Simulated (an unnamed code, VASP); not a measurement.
## AlNi: VASP beside the unnamed code

Contents of INCAR:

```
SYSTEM = AlNi
PREC = Accurate
ENCUT = 520
EDIFF = 1E-6
ISMEAR = 0
SIGMA = 0.15
LREAL = .False.
LASPH = .True.
NELM = 60
ALGO = Fast
ISIF = 2
LWAVE = .False.
LCHARG = .False.
GGA = PE
NBANDS = 28
```

The input KPOINTS:

```
regular mesh
0
Gamma
  15 15 5
  0 0 0
```

POSCAR

```
AlNi
1.0
    0.0000000000     -2.8927237813      0.0000000000
    0.0000000000      0.0000000000     -2.8927237813
   10.6781713440      0.0000000000      0.0000000000
Al Ni
3 3
Direct
    1.0000000000      0.0000000000      0.6095265096
    1.0000000000      0.0000000000      0.0677251677
    1.0000000000      0.0000000000      0.3386258387
    0.5000000000      0.5000000000      0.7449768450
    0.5000000000      0.5000000000      0.2031755032
    0.5000000000      0.5000000000      0.4740761741
```

Input for the unnamed code:

```yaml
crystal:
  lattice:
    - [0.0, -2.8927237813, 0.0]
    - [0.0, 0.0, -2.8927237813]
    - [10.678171344, 0.0, 0.0]
  atoms:
    - { symbol: Al, position: [1.0, 0.0, 0.6095265096] }
    - { symbol: Al, position: [1.0, 0.0, 0.0677251677] }
    - { symbol: Al, position: [1.0, 0.0, 0.3386258387] }
    - { symbol: Ni, position: [0.5, 0.5, 0.744976845] }
    - { symbol: Ni, position: [0.5, 0.5, 0.2031755032] }
    - { symbol: Ni, position: [0.5, 0.5, 0.4740761741] }
basis:
  ecutwfc: 520.0
kpoints:
  mp_grid: { grid: [15, 15, 5] }
hamiltonian:
  xc: pbe
  pseudopotentials: { kind: paw, paw: { folder: soft_1 } }
scf:
  occupations: { method: gaussian, width: 0.15 }
output:
  forces: true
  stress: true
  eigenvalues: true
```

Alike in both runs: task single point; functional PBE; k mesh 15 × 15 × 5; occupations gaussian, width 0.15 eV; no spin polarisation.

|  | VASP | unnamed code |
| --- | --- | --- |
| version | VASP 6.6.1 | unnamed code |
| potentials or method | VASP PAW PBE potentials, release 64 (Al, Ni) | scalar-relativistic, plane waves, PAW |
| plane-wave cutoff (eV) | 520 | 520 |
| valence electrons in the cell | 39 | 63 |

```csv
,VASP,unnamed code,unnamed code less VASP
gap on the k mesh at the Fermi level (eV),none,none,-
pressure (GPa),-5.4,-5.5,-0.19
"traceless stress, the component that is largest in VASP (GPa)",-0.24,-0.22,+0.016
rms of the force components (eV/Å),0.240,0.243,+0.0030
```

Atom by atom the forces differ by 0.004 eV/Å (rms over components). A gap of «none» marks a metal or a gap that the smearing closes. VASP's potentials hold 39 valence electrons a cell and the unnamed code's 63, so a difference there can come from the potentials and not from the codes.

Cost of the runs:

|  | VASP | unnamed code |
| --- | --- | --- |
| wall time | not given | 11 s |
| run on | 1 core | 4 threads |
| processor | Intel Xeon Platinum 8488C (Sapphire Rapids) | Intel Xeon Gold 6455B (Sapphire Rapids) |
| launch command | `mpirun -np 1 vasp_std > vasp.out` | `dft run input.yaml --threads 4 --pin off --max-ram 8192MiB --backend cpu --events-out ev --progress --plain --runs-dir out` |

Each time is that of a single run on a shared host, so it is rough. A time includes anything else that the run computed. The unnamed code was a development build.
